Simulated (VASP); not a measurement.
Ba2YReBr6: single point with PBE

The system is Ba2YReBr6.

```
Ba Y Br Re
1.0
     0.00000    5.13353    5.13353
     5.13353    0.00000    5.13353
     5.13353    5.13353    0.00000
Ba Y Br Re
2 1 6 1
Direct
  0.25000 0.25000 0.25000
  0.75000 0.75000 0.75000
  0.50000 0.50000 0.50000
  0.75000 0.25000 0.25000
  0.25000 0.75000 0.25000
  0.25000 0.75000 0.75000
  0.75000 0.25000 0.75000
  0.25000 0.25000 0.75000
  0.75000 0.75000 0.25000
  0.00000 0.00000 0.00000
```

```json
{"Program": "VASP 6.6.1", "Task": "single point", "Functional": "PBE", "Potentials or basis": "VASP PAW PBE potentials, release 64 (Ba_sv, Y_sv, Br, Re)", "Cutoff": "520 eV", "k mesh": "6 × 6 × 6", "Occupations": "fermi-dirac, width 0.0351 eV", "Spin": "no spin polarisation", "Dipole correction": "no", "k mesh for the DOS": "9 × 9 × 9", "Occupations for the DOS": "tetrahedron", "Further INCAR settings": "ALGO = Normal; EDIFF = 1e-06"}
```

| Property | Result |
| --- | --- |
| Valence electrons inside the program's atomic spheres | Ba 7.86; Y 10.35; Br 4.95; Re 5.89 |

Levels at points of the mesh, in eV from the Fermi level:
```tsv
k point	band 36	band 37	band 38	band 39	band 40	band 41	band 42	band 43	band 44	band 45
(0.00, 0.00, 0.00)	-4.83	-2.26	-2.26	-2.26	-0.76	-0.76	-0.49	-0.08	-0.08	0.30
```

Run time: 18 min on 1 thread of Intel(R) Xeon(R) Platinum 8488C (Sapphire Rapids), with other jobs on the host, peak memory 0.7 GiB.

Caveat: spin-orbit coupling is left out, which moves the levels of the heavy elements.
